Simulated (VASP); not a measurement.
Input of a VASP 6.6.1 run:

The input INCAR:

```
PREC     = Accurate       # precision mode
ENCUT    = 500            # plane-wave cutoff, eV
EDIFF    = 1E-8           # SCF threshold, eV
ISMEAR   = 0              # smearing method
SIGMA    = 0.01           # smearing width, eV
LREAL    = F              # projectors in reciprocal space
LASPH    = T              # aspherical terms in the spheres
NELM     = 120            # most SCF steps
ALGO     = Normal         # electronic algorithm
ISIF     = 3              # what is computed and relaxed
LWAVE    = F              # write WAVECAR
LCHARG   = F              # write CHGCAR
GGA      = PE             # functional
IVDW     = 12             # dispersion correction
IBRION   = 6              # ionic algorithm
NFREE    = 2            
POTIM    = 0.015          # step
NSW      = 1              # ionic steps
GGA_COMPAT= F
```

File KPOINTS:

```
regular mesh
0
Gamma
  6 6 6
```

Contents of POSCAR:

```
GaSb
1.0
    0.0000000000      3.0590000000      3.0590000000
    3.0590000000      0.0000000000      3.0590000000
    3.0590000000      3.0590000000      0.0000000000
Ga Sb
1 1
Direct
    0.0000000000      0.0000000000      0.0000000000
    0.2500000000      0.2500000000      0.2500000000
```

Potentials or basis: VASP PAW PBE potentials, release 64 (Ga_d, Sb).

Run with:

```bash
$ cat potpaw_PBE.64/Ga_d/POTCAR potpaw_PBE.64/Sb/POTCAR > POTCAR
$ mpirun -np 1 vasp_std > vasp.out
```

What does it give for the elastic constants C11, C12, C44?

74, 33, 30 GPa.

What does it give for the Voigt bulk modulus?

46 GPa.

What does it give for the highest phonon frequency at Γ, LO-TO splitting left out?

207 cm⁻¹.

Predict the dispersion energy per atom.

-0.332 eV.

Elastic tensor in Voigt notation (GPa, in the Cartesian axes of the cell as first typed):
```
74 33 33  0  0  0
33 74 33  0  0  0
33 33 74  0  0  0
 0  0  0 30  0  0
 0  0  0  0 30  0
 0  0  0  0  0 30
```

The PBE+D3(BJ) elastic-constant run behind this (2 atoms in its input) took 4.6 min of wall time on one MPI rank of Intel Xeon 8481C. The host was shared, so the time is rough.
